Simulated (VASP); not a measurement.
# SnO2 (Pnnm) in VASP: a series of runs

SnO2 is run at these levels: LDA; tasks: relaxation of the atoms.

Program: VASP 6.6.1. These are calculated values, not measurements. Logs are shortened: lines on timing, memory, paths and dates and some standing lists are left out, and cuts for length are marked.

## (1) The cell of the first run

The structure is orthorhombic, space group Pnnm (No. 58). The conventional cell has a = 4.238 Å, b = 4.782 Å, c = 3.230 Å, α = 90.00°, β = 90.00°, γ = 90.00°. Within 2.6 Å of Sn (site symmetry 2/m) lie 6 O at 1.96 to 2.04 Å. Within 2.6 Å of O (site symmetry m) lie 3 Sn at 1.96 to 2.04 Å and 1 O at 2.48 Å.

## (2) Relaxation of the atoms, LDA (10.91 Å³/atom)

INCAR reads:

```
SYSTEM = SnO2
PREC = Accurate ; ENCUT = 520
EDIFF = 1E-6 ; ISMEAR = 0
SIGMA = 0.05 ; LREAL = .FALSE.
LASPH = .TRUE. ; NELM = 60
ALGO = Normal ; ISIF = 2
LWAVE = .FALSE. ; LCHARG = .FALSE.
GGA = CA ; IBRION = 2
NSW = 50 ; EDIFFG = -0.01
KPAR = 2
```

KPOINTS reads:

```
Automatic mesh
0
G
  6 6 10
  0 0 0
```

POSCAR reads:

```
SnO2
1.0
    4.2380199704      0.0000000000      0.0000000000
    0.0000000000      4.7817470571      0.0000000000
    0.0000000000      0.0000000000      3.2301776127
Sn O
2 4
Direct
    0.5000000000      0.5000000000      0.5000000000
    0.0000000000      0.0000000000      0.0000000000
    0.3059833077      0.3061758397      0.0000000000
    0.8059833077      0.1938241603      0.5000000000
    0.1940166923      0.8061758397      0.5000000000
    0.6940166923      0.6938241603      0.0000000000
```

Potentials or basis: VASP PAW LDA potentials, release 64 (Sn_d, O).

Command:

```console
cat potpaw_LDA.64/Sn_d/POTCAR potpaw_LDA.64/O/POTCAR > POTCAR
mpirun -np 2 vasp_std > vasp.out
```

OUTCAR:

```text
SYSTEM = SnO2
   PREC = Accurate
   ENCUT = 520
   EDIFF = 1E-6
   ISMEAR = 0
   LREAL = .FALSE.
   LASPH = .TRUE.
   NELM = 60
   ISIF = 2
   GGA = CA
   IBRION = 2
   NSW = 50
   EDIFFG = -0.01

 ion  position               nearest neighbor table
   1  0.500  0.500  0.500-   5 1.96   4 1.96   6 2.04   6 2.04   3 2.04   3 2.04   2 3.58   2 3.58
                             2 3.58   2 3.58   2 3.58   2 3.58   2 3.58   2 3.58
   2  0.000  0.000  0.000-   3 1.96   6 1.96   4 2.04   4 2.04   5 2.04   5 2.04   1 3.58   1 3.58
                             1 3.58   1 3.58   1 3.58   1 3.58   1 3.58   1 3.58
   3  0.306  0.306  0.000-   2 1.96   1 2.04   1 2.04
   4  0.806  0.194  0.500-   1 1.96   2 2.04   2 2.04
   5  0.194  0.806  0.500-   1 1.96   2 2.04   2 2.04
   6  0.694  0.694  0.000-   2 1.96   1 2.04   1 2.04

  LATTYP: Found a simple orthorhombic cell.
 ALAT       =     3.2301776127
 B/A-ratio  =     1.3120083409
 C/A-ratio  =     1.4803356442

  Lattice vectors:

 A1 = (   0.0000000000,   0.0000000000,   3.2301776127)
 A2 = (   4.2380199704,   0.0000000000,   0.0000000000)
 A3 = (   0.0000000000,   4.7817470571,   0.0000000000)

Analysis of symmetry for initial positions (statically):
=====================================================================
 Subroutine PRICEL returns:
 Original cell was already a primitive cell.

 Routine SETGRP: Setting up the symmetry group for a
 simple orthorhombic supercell.

 Subroutine GETGRP returns: Found  8 space group operations
 (whereof  4 operations were pure point group operations)
 out of a pool of  8 trial point group operations.

The static configuration has the point symmetry C_2h.
 The point group associated with its full space group is D_2h.

Analysis of symmetry for dynamics (positions and initial velocities):
=====================================================================
 Subroutine PRICEL returns:
 Original cell was already a primitive cell.

 Routine SETGRP: Setting up the symmetry group for a
 simple orthorhombic supercell.

 Subroutine GETGRP returns: Found  8 space group operations
 (whereof  4 operations were pure point group operations)
 out of a pool of  8 trial point group operations.

The dynamic configuration has the point symmetry C_2h.
 The point group associated with its full space group is D_2h.

 Subroutine INISYM returns: Found  8 space group operations
 (whereof  4 operations are pure point group operations),
 and found     1 'primitive' translations

----------------------------------------------------------------------------------------

                                     Primitive cell

  volume of cell :      65.4600

  direct lattice vectors                    reciprocal lattice vectors
     4.238019970  0.000000000  0.000000000     0.235959247  0.000000000  0.000000000
     0.000000000  4.781747057  0.000000000     0.000000000  0.209128586  0.000000000
     0.000000000  0.000000000  3.230177613     0.000000000  0.000000000  0.309580500

  length of vectors
     4.238019970  4.781747057  3.230177613     0.235959247  0.209128586  0.309580500

  position of ions in fractional coordinates (direct lattice)
     0.500000000  0.500000000  0.500000000
     0.000000000  0.000000000  0.000000000
     0.305983308  0.306175840  0.000000000
     0.805983308  0.193824160  0.500000000
     0.194016692  0.806175840  0.500000000
     0.694016692  0.693824160  0.000000000

  ion indices of the primitive-cell ions
   primitive index   ion index
                 1           1
                 2           2
                 3           3
                 4           4
                 5           5
                 6           6

----------------------------------------------------------------------------------------

 KPOINTS: Automatic mesh

Automatic generation of k-mesh.
 Grid dimensions read from file:
 generate k-points for:    6    6   10

 Generating k-lattice:

  Cartesian coordinates                     Fractional coordinates (reciprocal lattice)
     0.039326541  0.000000000  0.000000000     0.166666667  0.000000000  0.000000000
     0.000000000  0.034854764  0.000000000     0.000000000  0.166666667  0.000000000
     0.000000000  0.000000000  0.030958050     0.000000000  0.000000000  0.100000000

  Length of vectors
     0.039326541  0.034854764  0.030958050

  Shift w.r.t. Gamma in fractional coordinates (k-lattice)
     0.000000000  0.000000000  0.000000000

 Subroutine IBZKPT returns following result:
 ===========================================

 Found     96 irreducible k-points:

 Following reciprocal coordinates:
            Coordinates               Weight
  0.000000  0.000000  0.000000      1.000000
  0.166667  0.000000  0.000000      2.000000
  0.333333  0.000000  0.000000      2.000000
  0.500000  0.000000  0.000000      1.000000
  0.000000  0.166667  0.000000      2.000000
  0.166667  0.166667  0.000000      4.000000
[... 16 lines left out ...]
  0.333333  0.166667  0.100000      8.000000
  0.500000  0.166667  0.100000      4.000000
 [... further k-points ...]
   k-points           NKPTS =     96   k-points in BZ     NKDIM =     96   number of bands    NBANDS=     31
   number of dos      NEDOS =    301   number of ions     NIONS =      6
   total plane-waves  NPLWV =  27648
   dimension x,y,z NGX =    32 NGY =   36 NGZ =   24
   dimension x,y,z NGXF=    64 NGYF=   72 NGZF=   48
   ions per type =               2   4
   NGX,Y,Z   is equivalent  to a cutoff of  12.55, 12.52, 12.35 a.u.
   NGXF,Y,Z  is equivalent  to a cutoff of  25.11, 25.03, 24.70 a.u.
 SYSTEM =  SnO2
   PREC   = accura    normal or accurate (medium, high low for compatibility)
   ISTART =      0    job   : 0-new  1-cont  2-samecut
   ICHARG =      2    charge: 1-file 2-atom 10-const
   ISPIN  =      1    spin polarized calculation?
   LNONCOLLINEAR =      F non collinear calculations
   LSORBIT =      F    spin-orbit coupling
   LASPH  =      T    aspherical Exc in radial PAW
   ENCUT  =  520.0 eV  38.22 Ry    6.18 a.u.   7.88  8.89  6.01*2*pi/ulx,y,z
   NELM   =     60;   NELMIN=  2; NELMDL= -5     # of ELM steps
   EDIFF  = 0.1E-05   stopping-criterion for ELM
   LREAL  =      F    real-space projection
   EDIFFG = -.1E-01   stopping-criterion for IOM
   NSW    =     50    number of steps for IOM
   IBRION =      2    ionic relax: 0-MD 1-quasi-New 2-CG
   NFREE  =      1    steps in history (QN), initial steepest desc. (CG)
   ISIF   =      2    stress and relaxation
   ISYM   =      2    0-nonsym 1-usesym 2-fastsym
   POTIM  = 0.5000    time-step for ionic-motion
   TEBEG  =    0.0;   TEEND  =   0.0 temperature during run
   PSTRESS=    0.0 pullay stress
   NELECT =      52.0000    total number of electrons
   NUPDOWN=      -1.0000    fix difference up-down
   EMIN   =  10.00;   EMAX   =-10.00  energy-range for DOS
   EFERMI =   0.00;   METHOD = LEGACY
   ISMEAR =     0;   SIGMA  =   0.05  broadening in eV -4-tet -1-fermi 0-gaus
   EFERMI_NEDOS =   21; number of points for ismear=-14 and -15
   IALGO  =     38    algorithm
   IMIX   =      4    mixing-type and parameters
     AMIX     =   0.40;   BMIX     =  1.00
     AMIX_MAG =   1.60;   BMIX_MAG =  1.00
  volume/ion in A,a.u.               =      10.91        73.62
  Fermi-wavevector in a.u.,A,eV,Ry     =   1.516179  2.865164 31.277075  2.298800
  Thomas-Fermi vector in A             =   2.625604
   LORBIT       =      0    0 simple, 1 ext, 2 COOP (PROOUT), +10 PAW based schemes
   GGA     = CA    functional components
   LHFCALC =     F    Hartree Fock is set to
   AEXX    =    0.0000 exact exchange contribution
   IVDW    =     0    specifies the selected vdW correction
   LEPSILON=     F    determine dielectric tensor
   LRPA    =     F    only Hartree local field effects (RPA)
 conjugate gradient relaxation of ions
 non-spin polarized calculation
 Gauss-broadening in eV      SIGMA  =   0.05
  energy-cutoff  :      520.00
  volume of cell :       65.46
 maximum number of plane-waves:      1796
 NGX is ok and might be reduce to    32

--------------------------------------- Ionic step        1  -------------------------------------------

 number of electron      52.0000013 magnetization

 Free energy of the ion-electron system (eV)
  ---------------------------------------------------
  ext. energy  EPLUGINS =         0.00000000
  ---------------------------------------------------
  free energy    TOTEN  =       -41.75208049 eV

  energy without entropy =      -41.75208049  energy(sigma->0) =      -41.75208049

------------------------ aborting loop because EDIFF is reached ----------------------------------------

  FORCE on cell =-STRESS in cart. coord.  units (eV):
  Direction    XX          YY          ZZ          XY          YZ          ZX
  --------------------------------------------------------------------------------------
  -------------------------------------------------------------------------------------
  Total       10.6903503      8.0013253      5.6270211      0.0000000      0.0000000      0.0000000
  in kB      261.6534809    195.8377931    137.7251094      0.0000000      0.0000000      0.0000000
  external PRESSURE =     198.4054611 kB  Pullay stress =       0.0000000 kB
[... 101 lines left out ...]
  FREE ENERGIE OF THE ION-ELECTRON SYSTEM (eV)
  ---------------------------------------------------
  free  energy   TOTEN  =       -41.7569220383 eV

  energy  without entropy=      -41.7569220383  energy(sigma->0) =      -41.75692204

[... ionic steps 4 to 12 ...]

--------------------------------------- Ionic step       13  -------------------------------------------

 number of electron      52.0000013 magnetization

------------------------ aborting loop because EDIFF is reached ----------------------------------------

  FORCE on cell =-STRESS in cart. coord.  units (eV):
  Direction    XX          YY          ZZ          XY          YZ          ZX
  --------------------------------------------------------------------------------------
  -------------------------------------------------------------------------------------
  Total        9.4972718      7.3562496      4.0861301     -0.0000000      0.0000000      0.0000000
  in kB      232.4520857    180.0491340    100.0107709     -0.0000000      0.0000000      0.0000000
  external PRESSURE =     170.8373302 kB  Pullay stress =       0.0000000 kB
[... 65 lines left out ...]
  energy  without entropy=      -41.8015688511  energy(sigma->0) =      -41.80156885

--------------------------------------- Ionic step       15  -------------------------------------------

 number of electron      52.0000012 magnetization

 Free energy of the ion-electron system (eV)
  ---------------------------------------------------
  ext. energy  EPLUGINS =         0.00000000
  ---------------------------------------------------
  free energy    TOTEN  =       -41.80157099 eV

  energy without entropy =      -41.80157099  energy(sigma->0) =      -41.80157099

 E-fermi :   6.9708     XC(G=0): -12.3230

 val. band max:        6.6654575955   @ k =   0.0000   0.0000   0.1000
 cond. band min:       8.9039017113   @ k =   0.0000   0.0000   0.0000
 fundamental gap:      2.2384441158
 Fermi energy:         6.9707675308

 k-point     1 :       0.0000    0.0000    0.0000
  band No.  band energies     occupation
      1     -14.1126      2.00000
      2     -13.1302      2.00000
      3     -12.8975      2.00000
      4     -12.8148      2.00000
      5     -12.7965      2.00000
      6     -12.7958      2.00000
[... 805 lines left out ...]
     30      13.9020      0.00000
     31      18.5124      0.00000

 [... further k-points ...]
[... 5 lines left out ...]
  --------------------------------------------------------------------------------------
  -------------------------------------------------------------------------------------
  Total        9.5351871      7.3753978      4.1660319      0.0000000      0.0000000      0.0000000
  in kB      233.3800876    180.5177989    101.9664200      0.0000000      0.0000000      0.0000000
  external PRESSURE =     171.9547689 kB  Pullay stress =       0.0000000 kB
[... 21 lines left out ...]
  FREE ENERGIE OF THE ION-ELECTRON SYSTEM (eV)
  ---------------------------------------------------
  free  energy   TOTEN  =       -41.8015709947 eV

  energy  without entropy=      -41.8015709947  energy(sigma->0) =      -41.80157099

 reached required accuracy - stopping structural energy minimisation
```

It took 4.3 min on 2 MPI ranks of AMD EPYC 9R45 (Zen 5), shared host; peak memory 0.24 GiB.

What came out:

```yaml
Free_energy: -41.8016 eV
Energy_gained_by_relaxing: 8.2 meV/atom
Ionic_steps: 15
Pressure_after_relaxing: 17.2 GPa
Largest_force_after_relaxing: 0.007 eV/Å
Band_gap_on_the_k_mesh: 2.24 eV (least direct gap 2.25 eV)
```

Forces on the atoms (eV/Å):
```
Sn   0.000  0.000  0.000
Sn   0.000  0.000  0.000
O   -0.004 -0.006  0.000
O   -0.004  0.006  0.000
O    0.004 -0.006  0.000
O    0.004  0.006  0.000
```

The path:
| step | energy change (eV) | largest force (eV/Å) | pressure (GPa) |
| --- | --- | --- | --- |
| 1 | 0.0000 | 0.2711 | 19.84 |
| 2 | -0.0038 | 0.1596 | 19.93 |
| 3 | -0.0048 | 0.0648 | 19.89 |
| 4 | -0.0056 | 0.0661 | 19.89 |
| 5 | -0.0080 | 0.0695 | 19.86 |
| 6 | -0.0132 | 0.0761 | 19.75 |
| 7 | -0.0244 | 0.0809 | 19.41 |
| 8 | -0.0449 | 0.0555 | 18.19 |
| 9 | 0.0050 | 0.3543 | 14.14 |
| 10 | -0.0482 | 0.0465 | 17.67 |
| 11 | -0.0493 | 0.0570 | 17.13 |
| 12 | -0.0302 | 0.5050 | 16.82 |
| 13 | -0.0494 | 0.0120 | 17.08 |
| 14 | -0.0495 | 0.0106 | 17.21 |
| 15 | -0.0495 | 0.0074 | 17.20 |

Final structure:
```yaml
crystal:
  lattice:
    - [4.23802, 0.00000, 0.00000]
    - [0.00000, 4.78175, 0.00000]
    - [0.00000, 0.00000, 3.23018]
  atoms:
    - { symbol: Sn, position: [0.50000, 0.50000, 0.50000] }
    - { symbol: Sn, position: [0.00000, 0.00000, 0.00000] }
    - { symbol: O, position: [0.27570, 0.33318, 0.00000] }
    - { symbol: O, position: [0.77570, 0.16682, 0.50000] }
    - { symbol: O, position: [0.22430, 0.83318, 0.50000] }
    - { symbol: O, position: [0.72430, 0.66682, 0.00000] }
```

Caveat: spin-orbit coupling is left out, which moves the levels of the heavy elements.

## (3) Relaxation of the atoms, LDA (10.91 Å³/atom)

INCAR reads:

```
SYSTEM = SnO2
PREC     = Accurate       ! precision mode
ENCUT    = 520            ! plane-wave cutoff, eV
EDIFF    = 1E-6           ! SCF threshold, eV
ISMEAR   = 0              ! smearing method
SIGMA    = 0.05           ! smearing width, eV
LREAL    = .False.        ! projectors in reciprocal space
LASPH    = .True.         ! aspherical terms in the spheres
NELM     = 80             ! most SCF steps
ALGO     = Normal         ! electronic algorithm
ISIF     = 2              ! what is computed and relaxed
LWAVE    = .False.        ! write WAVECAR
LCHARG   = .False.        ! write CHGCAR
IBRION   = 2              ! ionic algorithm
NSW      = 50             ! ionic steps
EDIFFG   = -0.01          ! ionic threshold
KPAR     = 2
```

KPOINTS reads:

```
regular mesh
0
Gamma
  6 6 10
  0 0 0
```

Changes to POSCAR since step 2:

```diff
@@ -2,5 +2,5 @@
 1.0
-    4.2380199704      0.0000000000      0.0000000000
-    0.0000000000      4.7817470571      0.0000000000
-    0.0000000000      0.0000000000      3.2301776127
+    4.9773773159      0.0000000000      0.0000000000
+    0.0000000000      4.4123282784      0.0000000000
+    0.0000000000      0.0000000000      2.9806269245
 Sn O
```

Potentials or basis: VASP PAW LDA potentials, release 64 (Sn_d, O).

Command:

```console
cat potpaw_LDA.64/Sn_d/POTCAR potpaw_LDA.64/O/POTCAR > POTCAR
mpirun -np 2 vasp_std > vasp.out
```

Wall time 7.8 min (2 MPI ranks of AMD EPYC 9R45 (Zen 5), shared host); peak memory 0.24 GiB.

Results (log left out):

- Free energy: -41.6526 eV
- Energy gained by relaxing: 27.7 meV/atom
- Ionic steps: 18
- Pressure after relaxing: 20.0 GPa
- Largest force after relaxing: 0.004 eV/Å
- Band gap on the k mesh: 2.52 eV (least direct gap 2.63 eV)

Forces in eV/Å, atoms in the order of the input:
```
Sn   0.000  0.000  0.000
Sn   0.000  0.000  0.000
O    0.003  0.002  0.000
O    0.003 -0.002  0.000
O   -0.003  0.002  0.000
O   -0.003 -0.002  0.000
```

Stress tensor (GPa, compression positive):
```
 9.89  0.00  0.00
 0.00 15.96  0.00
 0.00  0.00 34.02
```

The path:
```tsv
step	energy change (eV)	largest force (eV/Å)	pressure (GPa)
1	0.0000	0.8187	26.40
2	-0.0401	0.3602	23.85
3	-0.0467	0.1435	24.42
4	-0.0505	0.1462	24.40
5	-0.0622	0.1544	24.28
6	-0.0872	0.1665	23.87
7	-0.1356	0.1697	22.33
8	-0.1331	0.3932	17.07
9	-0.1591	0.1809	20.60
10	-0.1623	0.2196	19.47
11	-0.1641	0.0775	19.51
12	-0.1653	0.0526	19.48
13	-0.1657	0.0295	19.65
14	-0.1660	0.0118	19.92
15	-0.1660	0.0129	19.94
16	-0.1660	0.0155	19.97
17	-0.1660	0.0141	19.94
18	-0.1660	0.0038	19.96
```

Final structure:
```cif
data_structure
_symmetry_space_group_name_H-M 'P 1'
_symmetry_Int_Tables_number 1
_cell_length_a 4.9774
_cell_length_b 4.4123
_cell_length_c 2.9806
_cell_angle_alpha 90.000
_cell_angle_beta 90.000
_cell_angle_gamma 90.000
_cell_volume 65.46
loop_
_atom_site_label
_atom_site_type_symbol
_atom_site_fract_x
_atom_site_fract_y
_atom_site_fract_z
_atom_site_occupancy
Sn1 Sn 0.50000 0.50000 0.50000 1
Sn2 Sn 0.00000 0.00000 0.00000 1
O1 O 0.33543 0.26184 0.00000 1
O2 O 0.83543 0.23816 0.50000 1
O3 O 0.16457 0.76184 0.50000 1
O4 O 0.66457 0.73816 0.00000 1
```

Levels at points of the mesh, in eV from the valence-band top:
| k point | band 24 | band 25 | band 26 | band 27 | band 28 | band 29 |
| --- | --- | --- | --- | --- | --- | --- |
| (0.00, 0.00, 0.00) | -0.46 | -0.14 | -0.11 | 2.52 | 6.80 | 7.61 |
| (0.50, 0.00, 0.00) | -0.50 | -0.26 | -0.26 | 5.59 | 5.59 | 8.86 |
| (0.00, 0.50, 0.00) | -0.65 | -0.21 | -0.21 | 5.23 | 5.23 | 7.66 |
| (0.50, 0.50, 0.00) | -0.70 | -0.37 | -0.37 | 6.16 | 6.16 | 8.29 |
| (0.00, 0.00, 0.50) | -1.53 | -0.64 | -0.64 | 7.13 | 7.13 | 9.98 |
| (0.50, 0.00, 0.50) | -0.96 | -0.24 | -0.24 | 7.09 | 7.09 | 8.00 |
| (0.00, 0.50, 0.50) | -0.45 | -0.39 | -0.39 | 7.48 | 7.48 | 8.70 |
| (0.50, 0.50, 0.50) | -0.80 | -0.48 | -0.48 | 5.54 | 5.54 | 9.20 |

Caveat: spin-orbit coupling is left out, which moves the levels of the heavy elements.
